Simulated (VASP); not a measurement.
Fe: single point with PBE

Fe:

```
Fe
1.0
     2.87746    0.00000    0.00000
     0.00000    2.87746    0.00000
     0.00000    0.00000    2.87746
Fe
2
Direct
  0.00000 0.00000 0.00000
  0.52000 0.50000 0.50000
```

| Property | Result |
| --- | --- |
| Program | VASP 6.6.1 |
| Task | single point |
| Functional | PBE |
| Potentials or basis | VASP PAW PBE potentials, release 64 (Fe) |
| Cutoff | 600 eV |
| k mesh | 2 × 2 × 2 |
| Occupations | fermi-dirac, width 0.272114 eV |
| Spin | non-collinear spin, typed start |
| Starting moments | [[0.0, 0.0, 2.0], [0.894, 0.0, 1.789]] μB |
| Dipole correction | no |
| Further INCAR settings | ALGO = Normal; EDIFF = 1e-06; NBANDS = 28 |

```yaml
Pressure: 9.6 GPa
Largest_force: 0.150 eV/Å
Band_gap_on_the_k_mesh: zero (bands 16 and 17 overlap by 0.39 eV)
Net_moment: 4.64 μB per cell
Valence_electrons_inside_the_program's_atomic_spheres: Fe 7.19
```

Forces on the atoms (eV/Å):
```
Fe   0.150  0.000  0.000
Fe  -0.150  0.000  0.000
```

Stress tensor (GPa, compression positive):
```
9.07 0.00 0.00
0.00 9.83 0.00
0.00 0.00 9.83
```

Levels at points of the mesh, in eV from the Fermi level:
```tsv
k point	band 13	band 14	band 15	band 16	band 17	band 18
(0.00, 0.00, 0.00)	-0.85	-0.85	0.08	0.08	0.09	1.32
(0.50, 0.00, 0.00)	-1.03	-0.65	-0.38	-0.19	-0.19	-0.17
(0.00, 0.50, 0.00)	-0.89	-0.89	-0.25	-0.25	-0.21	-0.21
(0.00, 0.00, 0.50)	-0.89	-0.89	-0.25	-0.25	-0.21	-0.21
(0.50, 0.50, 0.00)	-0.13	-0.13	0.18	0.18	0.43	0.43
(0.00, 0.50, 0.50)	-0.14	-0.14	0.16	0.16	0.45	0.45
(0.50, 0.00, 0.50)	-0.13	-0.13	0.18	0.18	0.43	0.43
(0.50, 0.50, 0.50)	-1.18	-1.18	-1.18	-1.18	1.69	1.69
```

Moments on the atoms (μB; x, y, z):
```
Fe  -0.38  0.00  2.39
Fe   1.41  0.01  1.96
```

It took 68 s on 1 thread of Intel Xeon 8481C, with other jobs on the host, peak memory 0.2 GiB.

Caveat: the k points lie up to 1.09 Å⁻¹ apart, too coarse for converged energies, forces and pressures; so wide a smearing shifts energies and pressures.
